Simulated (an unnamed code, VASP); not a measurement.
# One calculation of Ag7B, two programs

INCAR

```
SYSTEM = Ag7B
ALGO     = Fast           ! electronic algorithm
EDIFF    = 1E-6           ! SCF threshold, eV
EDIFFG   = -0.04          ! ionic threshold
ENCUT    = 600            ! plane-wave cutoff, eV
GGA      = PE             ! functional
IBRION   = 2              ! ionic algorithm
ISIF     = 3              ! what is computed and relaxed
ISMEAR   = 0              ! smearing method
LASPH    = .TRUE.         ! aspherical terms in the spheres
LCHARG   = .FALSE.        ! write CHGCAR
LREAL    = .FALSE.        ! projectors in reciprocal space
LWAVE    = .FALSE.        ! write WAVECAR
NELM     = 100            ! most SCF steps
NSW      = 90             ! ionic steps
PREC     = Accurate       ! precision mode
SIGMA    = 0.1            ! smearing width, eV
```

KPOINTS

```
k-points
0
G
  4 4 4
  0 0 0
```

POSCAR

```
Ag7B
1.0
   -3.3777982100      3.3777982100      3.3777982100
    3.3777982100     -3.3777982100      3.3777982100
    3.3777982100      3.3777982100     -3.3777982100
Ag B
7 1
Direct
    0.0000000000      0.5000000000      0.5000000000
    0.5000000000      0.5000000000      0.0000000000
    0.5000000000      0.0000000000      0.5000000000
    0.0000000000      0.0000000000      0.5000000000
    0.0000000000      0.5000000000      0.0000000000
    0.5000000000      0.0000000000      0.0000000000
    0.5000000000      0.5000000000      0.5000000000
    0.0000000000      0.0000000000      0.0000000000
```

Input for the unnamed code:

```yaml
crystal:
  lattice:
    - [-3.37779821, 3.37779821, 3.37779821]
    - [3.37779821, -3.37779821, 3.37779821]
    - [3.37779821, 3.37779821, -3.37779821]
  atoms:
    - { symbol: Ag, position: [0.0, 0.5, 0.5] }
    - { symbol: Ag, position: [0.5, 0.5, 0.0] }
    - { symbol: Ag, position: [0.5, 0.0, 0.5] }
    - { symbol: Ag, position: [0.0, 0.0, 0.5] }
    - { symbol: Ag, position: [0.0, 0.5, 0.0] }
    - { symbol: Ag, position: [0.5, 0.0, 0.0] }
    - { symbol: Ag, position: [0.5, 0.5, 0.5] }
    - { symbol: B, position: [0.0, 0.0, 0.0] }
basis:
  ecutwfc: 420
kpoints:
  mp_grid: { grid: [4, 4, 4] }
hamiltonian:
  xc: pbe
scf:
  occupations: { method: gaussian, width: 0.1 }
  lower_state_search: "off"
output:
  forces: true
  stress: true
  eigenvalues: true
relax:
  adjacent_minimum: "off"
  f_tol: 0.04
  max_steps: 70
  cell: { stress_tol: 0.4 }
```

Change from the starting cell: species swapped into the Fe7Co type (Im-3m, No. 229).

Alike in both runs: task relaxation of cell and atoms; functional PBE; k mesh 4 × 4 × 4; occupations gaussian, width 0.1 eV; no spin polarisation.

|  | VASP | unnamed code |
| --- | --- | --- |
| version | VASP 6.6.1 | unnamed code |
| potentials or method | VASP PAW PBE potentials, release 64 (Ag, B) | scalar-relativistic, plane waves, PAW |
| plane-wave cutoff (eV) | 600 | 420 |
| valence electrons in the cell | 80 | 136 |

```tsv
	VASP	unnamed code	unnamed code less VASP
gap on the k mesh at the Fermi level, each at its own relaxed structure (eV)	none	none	-
relaxed volume (Å³/atom)	16.90	16.93	+0.029
relaxed length of the cell vector where the two differ most in proportion (Å)	5.600	5.603	+0.0032
```

A gap of «none» marks a metal or a gap that the smearing closes. VASP's potentials hold 80 valence electrons a cell and the unnamed code's 136, so a difference there can come from the potentials and not from the codes.

Time and hardware:

- unnamed code: 13 s of wall time on 1 thread of an Intel Xeon Platinum 8488C (Sapphire Rapids), started by `dft run input.yaml --threads 1 --pin off --max-ram 2560MiB --backend cpu --events-out ev --progress --plain --runs-dir out`.

Each time is that of a single run on a host shared with other jobs, which can slow it. The unnamed code's time covers its whole relaxation, of 5 steps. The unnamed code was a development build. These times show the scale of the cost.
